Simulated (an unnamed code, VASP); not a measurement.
## C: VASP beside the unnamed code

```
CELL_PARAMETERS angstrom
2.84481 0.00000 0.00000
0.00000 2.84481 0.00000
0.00000 0.00000 2.84481
ATOMIC_POSITIONS crystal
C 0.62500 0.62500 0.62500
C 0.87500 0.37500 0.12500
C 0.12500 0.87500 0.37500
C 0.37500 0.12500 0.87500
```

Alike in both runs: functional PBE; k mesh 16 × 16 × 16; occupations gaussian, width 0.1 eV; no spin polarisation.

The unnamed code relaxed the structure, and its values are those at the end. VASP's run is a single point on that final structure, the one shown.

|  | VASP | unnamed code |
| --- | --- | --- |
| version | VASP 6.6.1 | unnamed code |
| potentials or method | VASP PAW PBE potentials, release 64 (C) | scalar-relativistic, plane waves, PAW |
| plane-wave cutoff (eV) | 520 | 420 |
| valence electrons in the cell | 16 | 16 |

The unnamed code gave:

- gap on the k mesh at the Fermi level (eV): none
- pressure (GPa): 0.0

Question: Which values does VASP return?

Answer: gap on the k mesh at the Fermi level (eV): none; pressure (GPa): 0.1.

A gap of «none» marks a metal or a gap that the smearing closes.
